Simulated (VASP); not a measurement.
# CdTe in VASP: notebook

The runs below take CdTe through single point, with LDA.

Program: VASP 6.6.1. These are calculated values, not measurements. Logs are shortened: lines on timing, memory, paths and dates and some standing lists are left out, and cuts for length are marked.

## 1. The cell of the first run

The cell holds a repeated cell, 18 atoms: a = 4.532 Å, b = 4.532 Å, c = 33.304 Å, α = 90.00°, β = 90.00°, γ = 120.00°.

## 2. Single point, LDA

INCAR reads:

```
SYSTEM = CdTe
PREC = Accurate ; ENCUT = 400
EDIFF = 1E-6 ; ISMEAR = 0
SIGMA = 0.03 ; LREAL = .FALSE.
LASPH = .TRUE. ; NELM = 120
ALGO = Normal ; ISIF = 2
LWAVE = .FALSE. ; LCHARG = .FALSE.
GGA = CA ; NBANDS = 96
GGA_COMPAT = .FALSE.
```

KPOINTS reads:

```
Automatic mesh
0
G
  6 6 1
  0 0 0
```

POSCAR reads:

```
CdTe
1.0
    4.5320361760     -0.0000000285      0.0000000000
   -2.2660180634      3.9248584735      0.0000000000
    0.0000000000      0.0000000000     33.3035247392
Cd Te
9 9
Direct
    0.0000000000      0.0000000000      0.0000000460
    0.3333333333      0.6666666667      0.1111111572
    0.6666666667      0.3333333333      0.2222222683
    0.0000000000      0.0000000000      0.3333333794
    0.3333333333      0.6666666667      0.4444444905
    0.6666666667      0.3333333333      0.5555556016
    0.0000000000      0.0000000000      0.6666667127
    0.3333333333      0.6666666667      0.7777778238
    0.6666666667      0.3333333333      0.8888889349
    0.0000000000      0.0000000000      0.0833333950
    0.3333333333      0.6666666667      0.1944445061
    0.6666666667      0.3333333333      0.3055556172
    0.0000000000      0.0000000000      0.4166667283
    0.3333333333      0.6666666667      0.5277778395
    0.6666666667      0.3333333333      0.6388889506
    0.0000000000      0.0000000000      0.7500000617
    0.3333333333      0.6666666667      0.8611111728
    0.6666666667      0.3333333333      0.9722222839
```

Potentials or basis: VASP PAW LDA potentials, release 64 (Cd, Te).

Started as:

```console
$ cat potpaw_LDA.64/Cd/POTCAR potpaw_LDA.64/Te/POTCAR > POTCAR
$ mpirun -np 1 vasp_std > vasp.out
```

OUTCAR:

```text
SYSTEM = CdTe
   PREC = Accurate
   ENCUT = 400
   EDIFF = 1E-6
   ISMEAR = 0
   LREAL = .FALSE.
   LASPH = .TRUE.
   NELM = 120
   ISIF = 2
   GGA = CA

 ion  position               nearest neighbor table
   1  0.000  0.000  0.000-  18 2.78  18 2.78  18 2.78  10 2.78
   2  0.333  0.667  0.111-  10 2.78  10 2.78  10 2.78  11 2.78
   3  0.667  0.333  0.222-  11 2.78  11 2.78  11 2.78  12 2.78
   4  0.000  0.000  0.333-  12 2.78  12 2.78  12 2.78  13 2.78
   5  0.333  0.667  0.444-  13 2.78  13 2.78  13 2.78  14 2.78
   6  0.667  0.333  0.556-  14 2.78  14 2.78  14 2.78  15 2.78
[... 10 lines left out ...]
  17  0.333  0.667  0.861-   9 2.78   9 2.78   9 2.78   8 2.78
  18  0.667  0.333  0.972-   1 2.78   1 2.78   1 2.78   9 2.78

  LATTYP: Found a hexagonal cell.
 ALAT       =     4.5320361760
 C/A-ratio  =     7.3484684248

  Lattice vectors:

 A1 = (   4.5320361760,  -0.0000000285,   0.0000000000)
 A2 = (  -2.2660180634,   3.9248584735,   0.0000000000)
 A3 = (   0.0000000000,   0.0000000000,  33.3035247392)

Analysis of symmetry for initial positions (statically):
=====================================================================
 Subroutine PRICEL returns following result:

  LATTYP: Found a face centered cubic cell.
 ALAT       =     6.4092665612

  Lattice vectors:

 A1 = (   2.2660180796,  -1.3082861672,   3.7003916406)
 A2 = (   0.0000000162,   2.6165723063,   3.7003916406)
 A3 = (  -2.2660180957,  -1.3082861391,   3.7003916340)

   9 primitive cells build up your supercell.

 Routine SETGRP: Setting up the symmetry group for a
 hexagonal supercell.

 Subroutine GETGRP returns: Found  6 space group operations
 (whereof  6 operations were pure point group operations)
 out of a pool of 24 trial point group operations.

The static configuration has the point symmetry C_3v.

Analysis of symmetry for dynamics (positions and initial velocities):
=====================================================================
 Subroutine PRICEL returns following result:

  LATTYP: Found a face centered cubic cell.
 ALAT       =     6.4092665612

  Lattice vectors:

 A1 = (   2.2660180796,  -1.3082861672,   3.7003916406)
 A2 = (   0.0000000162,   2.6165723063,   3.7003916406)
 A3 = (  -2.2660180957,  -1.3082861391,   3.7003916340)

   9 primitive cells build up your supercell.

 Routine SETGRP: Setting up the symmetry group for a
 hexagonal supercell.

 Subroutine GETGRP returns: Found  6 space group operations
 (whereof  6 operations were pure point group operations)
 out of a pool of 24 trial point group operations.

The dynamic configuration has the point symmetry C_3v.

 Subroutine INISYM returns: Found  6 space group operations
 (whereof  6 operations are pure point group operations),
 and found     9 'primitive' translations

----------------------------------------------------------------------------------------

                                     Primitive cell

  volume of cell :      65.8211

  direct lattice vectors                    reciprocal lattice vectors
     2.266018080 -1.308286167  3.700391641     0.220651371 -0.127393130  0.090080555
     0.000000016  2.616572306  3.700391641     0.000000001  0.254786258  0.090080555
    -2.266018096 -1.308286139  3.700391634    -0.220651373 -0.127393128  0.090080555

  length of vectors
     4.532035848  4.532035848  4.532035842     0.270241639  0.270241639  0.270241640

  position of ions in fractional coordinates (direct lattice)
     0.000000138  0.000000138  0.000000138
     0.250000185  0.250000185  0.250000185

  ion indices of the primitive-cell ions
   primitive index   ion index
                 1           1
                 2          10

----------------------------------------------------------------------------------------

 KPOINTS: Automatic mesh

Automatic generation of k-mesh.
 Grid dimensions read from file:
 generate k-points for:    6    6    1

 Generating k-lattice:

  Cartesian coordinates                     Fractional coordinates (reciprocal lattice)
     0.036775229  0.021232188  0.000000000     0.166666667  0.000000000  0.000000000
     0.000000000  0.042464376  0.000000000     0.000000000  0.166666667  0.000000000
     0.000000000  0.000000000  0.030026852     0.000000000  0.000000000  1.000000000

  Length of vectors
     0.042464376  0.042464376  0.030026852

  Shift w.r.t. Gamma in fractional coordinates (k-lattice)
     0.000000000  0.000000000  0.000000000

 Subroutine IBZKPT returns following result:
 ===========================================

 Found      7 irreducible k-points:

 Following reciprocal coordinates:
            Coordinates               Weight
  0.000000  0.000000  0.000000      1.000000
  0.166667 -0.000000  0.000000      6.000000
  0.333333 -0.000000  0.000000      6.000000
  0.500000 -0.000000  0.000000      3.000000
  0.166667  0.166667  0.000000      6.000000
  0.333333  0.166667  0.000000     12.000000
  0.333333  0.333333  0.000000      2.000000
   k-points           NKPTS =      7   k-points in BZ     NKDIM =      7   number of bands    NBANDS=     96
   number of dos      NEDOS =    301   number of ions     NIONS =     18
   total plane-waves  NPLWV = 201600
   dimension x,y,z NGX =    30 NGY =   30 NGZ =  224
   dimension x,y,z NGXF=    60 NGYF=   60 NGZF=  448
   ions per type =               9   9
   NGX,Y,Z   is equivalent  to a cutoff of  11.00, 11.00, 11.18 a.u.
   NGXF,Y,Z  is equivalent  to a cutoff of  22.01, 22.01, 22.36 a.u.
 SYSTEM =  CdTe
   PREC   = accura    normal or accurate (medium, high low for compatibility)
   ISTART =      0    job   : 0-new  1-cont  2-samecut
   ICHARG =      2    charge: 1-file 2-atom 10-const
   ISPIN  =      1    spin polarized calculation?
   LNONCOLLINEAR =      F non collinear calculations
   LSORBIT =      F    spin-orbit coupling
   LASPH  =      T    aspherical Exc in radial PAW
   ENCUT  =  400.0 eV  29.40 Ry    5.42 a.u.   7.39  7.39 54.31*2*pi/ulx,y,z
   NELM   =    120;   NELMIN=  2; NELMDL= -5     # of ELM steps
   EDIFF  = 0.1E-05   stopping-criterion for ELM
   LREAL  =      F    real-space projection
   EDIFFG = 0.1E-04   stopping-criterion for IOM
   NSW    =      0    number of steps for IOM
   IBRION =     -1    ionic relax: 0-MD 1-quasi-New 2-CG
   NFREE  =      0    steps in history (QN), initial steepest desc. (CG)
   ISIF   =      2    stress and relaxation
   ISYM   =      2    0-nonsym 1-usesym 2-fastsym
   POTIM  = 0.5000    time-step for ionic-motion
   TEBEG  =    0.0;   TEEND  =   0.0 temperature during run
   PSTRESS=    0.0 pullay stress
   NELECT =     162.0000    total number of electrons
   NUPDOWN=      -1.0000    fix difference up-down
   EMIN   =  10.00;   EMAX   =-10.00  energy-range for DOS
   EFERMI =   0.00;   METHOD = LEGACY
   ISMEAR =     0;   SIGMA  =   0.03  broadening in eV -4-tet -1-fermi 0-gaus
   EFERMI_NEDOS =   21; number of points for ismear=-14 and -15
   IALGO  =     38    algorithm
   IMIX   =      4    mixing-type and parameters
     AMIX     =   0.40;   BMIX     =  1.00
     AMIX_MAG =   1.60;   BMIX_MAG =  1.00
  volume/ion in A,a.u.               =      32.91       222.09
  Fermi-wavevector in a.u.,A,eV,Ry     =   1.062618  2.008058 15.363124  1.129158
  Thomas-Fermi vector in A             =   2.198075
   LORBIT       =      0    0 simple, 1 ext, 2 COOP (PROOUT), +10 PAW based schemes
   GGA     = CA    functional components
   LHFCALC =     F    Hartree Fock is set to
   AEXX    =    0.0000 exact exchange contribution
   IVDW    =     0    specifies the selected vdW correction
   LEPSILON=     F    determine dielectric tensor
   LRPA    =     F    only Hartree local field effects (RPA)
 non-spin polarized calculation
 Gauss-broadening in eV      SIGMA  =   0.03
  energy-cutoff  :      400.00
  volume of cell :      592.39
 maximum number of plane-waves:     10779
 NGX is ok and might be reduce to    30
   NGX = 15   NGY = 15   NGZ =109

 number of electron     162.0000078 magnetization

 Free energy of the ion-electron system (eV)
  ---------------------------------------------------
  ext. energy  EPLUGINS =         0.00000000
  ---------------------------------------------------
  free energy    TOTEN  =       -54.41584598 eV

  energy without entropy =      -54.41584598  energy(sigma->0) =      -54.41584598

 E-fermi :   2.6131     XC(G=0):  -9.0910

 val. band max:        2.4717584814   @ k =   0.0000   0.0000   0.0000
 cond. band min:       3.1234785945   @ k =   0.0000   0.0000   0.0000
 fundamental gap:      0.6517201130
 Fermi energy:         2.6131451383

 k-point     1 :       0.0000    0.0000    0.0000
  band No.  band energies     occupation
      1      -8.9664      2.00000
      2      -8.9153      2.00000
      3      -8.9153      2.00000
      4      -8.7852      2.00000
      5      -8.7852      2.00000
      6      -8.6372      2.00000
[... 85 lines left out ...]
     92       6.9087      0.00000
     93       6.9467      0.00000

 k-point     2 :       0.1667   -0.0000    0.0000
  band No.  band energies     occupation
      1      -8.8677      2.00000
      2      -8.8243      2.00000
      3      -8.8209      2.00000
      4      -8.7111      2.00000
      5      -8.7056      2.00000
      6      -8.5822      2.00000
[... 85 lines left out ...]
     92       6.0482      0.00000
     93       6.6960      0.00000

 k-point     3 :       0.3333   -0.0000    0.0000
  band No.  band energies     occupation
      1      -8.6531      2.00000
      2      -8.6372      2.00000
      3      -8.6117      2.00000
      4      -8.5727      2.00000
      5      -8.5330      2.00000
      6      -8.4912      2.00000
[... 85 lines left out ...]
     92       5.6313      0.00000
     93       5.9033      0.00000

 k-point     4 :       0.5000   -0.0000    0.0000
  band No.  band energies     occupation
      1      -8.5252      2.00000
      2      -8.5252      2.00000
      3      -8.4966      2.00000
      4      -8.4966      2.00000
      5      -8.4519      2.00000
      6      -8.4519      2.00000
[... 85 lines left out ...]
     92       5.5048      0.00000
     93       5.5048      0.00000

 k-point     5 :       0.1667    0.1667    0.0000
  band No.  band energies     occupation
      1      -8.7111      2.00000
      2      -8.6772      2.00000
      3      -8.6772      2.00000
      4      -8.5924      2.00000
      5      -8.5924      2.00000
      6      -8.4981      2.00000
[... 85 lines left out ...]
     92       6.3340      0.00000
     93       6.4613      0.00000

 k-point     6 :       0.3333    0.1667    0.0000
  band No.  band energies     occupation
      1      -8.5279      2.00000
      2      -8.5270      2.00000
      3      -8.4981      2.00000
      4      -8.4966      2.00000
      5      -8.4519      2.00000
      6      -8.4517      2.00000
[... 85 lines left out ...]
     92       6.1348      0.00000
     93       6.2618      0.00000

 k-point     7 :       0.3333    0.3333    0.0000
  band No.  band energies     occupation
      1      -8.4303      2.00000
      2      -8.4303      2.00000
      3      -8.4303      2.00000
      4      -8.4303      2.00000
      5      -8.4303      2.00000
      6      -8.4303      2.00000
[... 85 lines left out ...]
     92       7.2157      0.00000
     93       7.2157      0.00000
 [bands above 93 left out]

------------------------ aborting loop because EDIFF is reached ----------------------------------------

  FORCE on cell =-STRESS in cart. coord.  units (eV):
  Direction    XX          YY          ZZ          XY          YZ          ZX
  --------------------------------------------------------------------------------------
  -------------------------------------------------------------------------------------
  Total       -0.1224380     -0.1224380     -0.3227316      0.0000000      0.0000000      0.0000000
  in kB       -0.3311458     -0.3311458     -0.8728599      0.0000000      0.0000000      0.0000000
  external PRESSURE =      -0.5117171 kB  Pullay stress =       0.0000000 kB

 VOLUME and BASIS-vectors are now :
 -----------------------------------------------------------------------------
  energy-cutoff  :      400.00
  volume of cell :      592.39
      direct lattice vectors                 reciprocal lattice vectors
     4.532036176 -0.000000029  0.000000000     0.220651373  0.127393128  0.000000000
    -2.266018063  3.924858474  0.000000000     0.000000002  0.254786258  0.000000000
     0.000000000  0.000000000 33.303524739     0.000000000  0.000000000  0.030026852

 POSITION                                       TOTAL-FORCE (eV/Angst)
 -----------------------------------------------------------------------------------
      0.00000      0.00000      0.00000        -0.000000     -0.000000      0.001847
      0.00000      2.61657      3.70039        -0.000000      0.000000      0.001847
      2.26602      1.30829      7.40078        -0.000000      0.000000      0.001847
      0.00000      0.00000     11.10118        -0.000000     -0.000000      0.001847
      0.00000      2.61657     14.80157        -0.000000     -0.000000      0.001847
      2.26602      1.30829     18.50196        -0.000000      0.000000      0.001847
[... 10 lines left out ...]
      0.00000      2.61657     28.67804         0.000000     -0.000000     -0.001847
      2.26602      1.30829     32.37843         0.000000     -0.000000     -0.001847
 -----------------------------------------------------------------------------------
    total drift:                               -0.000003      0.000004      0.000081

  FREE ENERGIE OF THE ION-ELECTRON SYSTEM (eV)
  ---------------------------------------------------
  free  energy   TOTEN  =       -54.4158459783 eV

  energy  without entropy=      -54.4158459783  energy(sigma->0) =      -54.41584598
```

Wall time 12 min (1 thread of Intel Xeon 8259CL, shared host); peak memory 0.46 GiB.

Results:

```
Free energy            : -54.4158 eV
Pressure               : -0.1 GPa
Band gap on the k mesh : 0.65 eV
```

Caveat: semilocal functionals underestimate gaps, and a narrow one can read as zero; spin-orbit coupling is left out, which moves the levels of the heavy elements.

## 3. Single point, LDA

INCAR reads:

```
ALGO = Normal ; EDIFF = 1E-6
ENCUT = 400 ; GGA_COMPAT = F
ISIF = 2 ; ISMEAR = 0
LASPH = T ; LCHARG = F
LREAL = F ; LWAVE = F
NBANDS = 96 ; NELM = 120
PREC = Accurate ; SIGMA = 0.03
```

KPOINTS reads:

```
k-points
0
Gamma
  6 6 1
```

POSCAR reads:

```
CdTe
1.0
    4.5320362052      0.0000000000      0.0000000000
   -2.2660180533      3.9248584340      0.0000000000
    0.0000000000      0.0000000000     33.3035247392
Cd Te
9 9
Direct
    0.0000000000      0.0000000000      0.0000000000
    0.3333330000      0.6666670000      0.1111111308
    0.6666670000      0.3333330000      0.2222222321
    0.0000000000      0.0000000000      0.3333333629
    0.3333330000      0.6666670000      0.4444444938
    0.6666670000      0.3333330000      0.5555556246
    0.0000000000      0.0000000000      0.6666667259
    0.3333330000      0.6666670000      0.7777778567
    0.6666670000      0.3333330000      0.8888889876
    0.0000000000      0.0000000000      0.0833333555
    0.3333330000      0.6666670000      0.1944444568
    0.6666670000      0.3333330000      0.3055555876
    0.0000000000      0.0000000000      0.4166667185
    0.3333330000      0.6666670000      0.5277778493
    0.6666670000      0.3333330000      0.6388889506
    0.0000000000      0.0000000000      0.7500000814
    0.3333330000      0.6666670000      0.8611112123
    0.6666670000      0.3333330000      0.9722223431
```

Potentials or basis: VASP PAW LDA potentials, release 64 (Cd, Te).

Started as:

```console
$ cat potpaw_LDA.64/Cd/POTCAR potpaw_LDA.64/Te/POTCAR > POTCAR
$ mpirun -np 1 vasp_std > vasp.out
```

Run time: 12 min. Hardware: 1 thread of Intel Xeon 8259CL, shared host; peak memory 0.46 GiB.

It converged, with:

* Free energy: -54.4158 eV
* Pressure: -0.1 GPa
* Band gap on the k mesh: 0.65 eV

Levels at points of the mesh, in eV from the valence-band top:
```tsv
k point	band 79	band 80	band 81	band 82	band 83	band 84
(0.00, 0.00, 0.00)	0.00	0.00	0.00	0.65	1.49	1.49
(0.50, 0.00, 0.00)	-1.00	-0.88	-0.88	1.88	1.88	2.37
```

Caveat: semilocal functionals underestimate gaps, and a narrow one can read as zero; spin-orbit coupling is left out, which moves the levels of the heavy elements.
